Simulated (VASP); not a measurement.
# TiC (I4/mmm) in VASP: notebook, part 2 of 2

VASP 6.6.1.

### 4 Single point, LDA

This run uses another cell than the first one, of 10.00 Å³/atom.

INCAR

```
ALGO = Normal
EDIFF = 1E-6
ENCUT = 600
GGA = CA
GGA_COMPAT = F
ISIF = 2
ISMEAR = -1
LASPH = T
LCHARG = F
LREAL = F
LWAVE = F
NBANDS = 15
NELM = 120
PREC = Accurate
SIGMA = 0.05
```

KPOINTS

```
k-points
0
Gamma
  14 14 14
```

POSCAR

```
TiC
1.0
    0.0000000000      2.1593000000      2.1449046667
    2.1593000000      0.0000000000      2.1449046667
    2.1593000000      2.1593000000      0.0000000000
Ti C
1 1
Direct
    0.0000000000      0.0000000000      0.0000000000
    0.5000000000      0.5000000000      0.5000000000
```

Potentials or basis: VASP PAW LDA potentials, release 64 (Ti_sv, C).

Started as:

```sh
$ cat potpaw_LDA.64/Ti_sv/POTCAR potpaw_LDA.64/C/POTCAR > POTCAR
$ mpirun -np 1 vasp_std > vasp.out
```

OUTCAR:

```text
EDIFF = 1E-6
   ENCUT = 600
   GGA = CA
   ISIF = 2
   ISMEAR = -1
   LASPH = T
   LREAL = F
   NELM = 120
   PREC = Accurate

 ion  position               nearest neighbor table
   1  0.000  0.000  0.000-   2 2.14   2 2.14   2 2.16   2 2.16   2 2.16   2 2.16
   2  0.500  0.500  0.500-   1 2.14   1 2.14   1 2.16   1 2.16   1 2.16   1 2.16

  LATTYP: Found a body centered tetragonal cell.
 ALAT       =     3.0537113452
 C/A-ratio  =     1.4047854720

  Lattice vectors:

 A1 = (   0.0000000000,  -2.1593000000,  -2.1449046667)
 A2 = (   0.0000000000,   2.1593000000,  -2.1449046667)
 A3 = (   2.1593000000,   0.0000000000,   2.1449046667)

Analysis of symmetry for initial positions (statically):
=====================================================================
 Subroutine PRICEL returns:
 Original cell was already a primitive cell.

 Routine SETGRP: Setting up the symmetry group for a
 body centered tetragonal supercell.

 Subroutine GETGRP returns: Found 16 space group operations
 (whereof 16 operations were pure point group operations)
 out of a pool of 16 trial point group operations.

[... 175 lines left out ...]
      6      10.0372      0.00001
      7      10.0372      0.00001
      8      10.0869      0.00000
      9      11.1175      0.00000
     10      11.1175      0.00000
     11      11.1378      0.00000
     12      11.1440      0.00000
     13      11.1881      0.00000
     14      20.2544      0.00000
[... 401 lines left out ...]
      2     -23.0813      2.00000
      3     -22.8840      2.00000
      4     -22.8698      2.00000
      5      -1.3601      2.00000
      6       6.2304      2.00000
      7       7.7234      2.00000
      8       8.2588      2.00000
      9      10.1917      0.00000
     10      11.7292      0.00000
     11      12.8913      0.00000
     12      14.0109      0.00000
     13      15.9552      0.00000
     14      21.7640      0.00000
     15      23.8583      0.00000

 [... further k-points ...]

------------------------ aborting loop because EDIFF is reached ----------------------------------------

  FORCE on cell =-STRESS in cart. coord.  units (eV):
  Direction    XX          YY          ZZ          XY          YZ          ZX
  --------------------------------------------------------------------------------------
  -------------------------------------------------------------------------------------
  Total       -1.1526824     -1.1526824     -0.8206718      0.0000000      0.0000000      0.0000000
  in kB      -92.3328575    -92.3328575    -65.7379480      0.0000000      0.0000000      0.0000000
  external PRESSURE =     -83.4678877 kB  Pullay stress =       0.0000000 kB

 VOLUME and BASIS-vectors are now :
 -----------------------------------------------------------------------------
  energy-cutoff  :      600.00
  volume of cell :       20.00
      direct lattice vectors                 reciprocal lattice vectors
     0.000000000  2.159300000  2.144904667    -0.231556523  0.231556523  0.233110594
     2.159300000  0.000000000  2.144904667     0.231556523 -0.231556523  0.233110594
     2.159300000  2.159300000  0.000000000     0.231556523  0.231556523 -0.233110594

 POSITION                                       TOTAL-FORCE (eV/Angst)
 -----------------------------------------------------------------------------------
      0.00000      0.00000      0.00000         0.000000     -0.000000      0.000000
      2.15930      2.15930      2.14490        -0.000000      0.000000     -0.000000
 -----------------------------------------------------------------------------------
    total drift:                                0.000000     -0.000000     -0.000000

  FREE ENERGIE OF THE ION-ELECTRON SYSTEM (eV)
  ---------------------------------------------------
  free  energy   TOTEN  =       -20.5242554366 eV

  energy  without entropy=      -20.5216756549  energy(sigma->0) =      -20.52296555
```

OSZICAR:

```text
N       E                     dE             d eps       ncg     rms          rms(c)
DAV:   1     0.125312568693E+03    0.12531E+03   -0.87413E+03  7328   0.141E+03
DAV:   2    -0.178968051992E+02   -0.14321E+03   -0.13386E+03  7803   0.352E+02
DAV:   3    -0.257848595897E+02   -0.78881E+01   -0.77606E+01  9719   0.799E+01
DAV:   4    -0.260412009550E+02   -0.25634E+00   -0.25613E+00  9148   0.133E+01
DAV:   5    -0.260473857685E+02   -0.61848E-02   -0.61838E-02  9597   0.183E+00    0.183E+01
DAV:   6    -0.212211207556E+02    0.48263E+01   -0.11793E+01 10503   0.564E+01    0.700E+00
DAV:   7    -0.205763046145E+02    0.64482E+00   -0.22092E+00  8746   0.213E+01    0.499E+00
DAV:   8    -0.205478341519E+02    0.28470E-01   -0.11437E-01  8230   0.342E+00    0.350E+00
DAV:   9    -0.205279677712E+02    0.19866E-01   -0.99176E-02  9880   0.412E+00    0.729E-01
DAV:  10    -0.205265256085E+02    0.14422E-02   -0.11594E-02  9708   0.141E+00    0.630E-01
DAV:  11    -0.205244165587E+02    0.21090E-02   -0.31038E-03  8433   0.790E-01    0.192E-01
DAV:  12    -0.205242729639E+02    0.14359E-03   -0.29924E-04  9991   0.227E-01    0.462E-02
DAV:  13    -0.205242553589E+02    0.17605E-04   -0.56778E-05  8552   0.715E-02    0.673E-03
DAV:  14    -0.205242554366E+02   -0.77758E-07   -0.21673E-06  8079   0.135E-02
   1 F= -.20524255E+02 E0= -.20522966E+02  d E =-.257978E-02
```

It took 39 s on 1 thread of Intel Xeon 8481C, shared host; peak memory 0.2 GiB.

Results:

```
Free energy            : -20.5243 eV
Pressure               : -8.3 GPa
Band gap on the k mesh : zero (bands 8 and 9 overlap by 1.12 eV)
```

Stress tensor (GPa, compression positive):
```
-9.23  0.00  0.00
 0.00 -9.23  0.00
 0.00  0.00 -6.57
```

Levels at points of the mesh, in eV from the Fermi level:
```csv
k point,band 4,band 5,band 6,band 7,band 8,band 9,band 10,band 11,band 12,band 13
"(0.00, 0.00, 0.00)",-32.21,-12.27,0.63,0.63,0.68,1.71,1.71,1.73,1.74,1.78
"(0.50, 0.00, 0.00)",-32.26,-8.66,-5.88,-2.94,-2.93,2.93,2.96,4.17,8.28,8.37
"(0.50, 0.50, 0.00)",-32.41,-9.96,-3.32,-1.71,-0.01,-0.01,2.79,3.56,3.56,6.07
"(0.50, 0.00, 0.50)",-32.40,-9.98,-3.39,-1.70,0.03,0.04,2.79,3.54,3.58,6.01
```

Caveat: the cell stands under tension.

### 5 Overview

```tsv
cell	gap on the mesh (eV)	pressure (GPa)
a = 3.038, b = 3.038, c = 3.054 Å, angles 59.8, 59.8, 60.3°, 2 atoms	none	-7.5
a = 3.069, b = 3.069, c = 3.054 Å, angles 60.2, 60.2, 59.7°, 2 atoms	none	-12.3
a = 3.044, b = 3.044, c = 3.054 Å, angles 59.9, 59.9, 60.2°, 2 atoms	none	-8.3
```

Alike in all rows: task single point; level LDA; potentials or basis VASP PAW LDA potentials, release 64 (Ti_sv, C); no spin polarisation; k mesh 14 × 14 × 14; cutoff (eV) 600; smearing fermi-dirac 0.05 eV.

Caveats: the cell stands under tension.

Absolute energies hang on the potentials; compare differences alone.
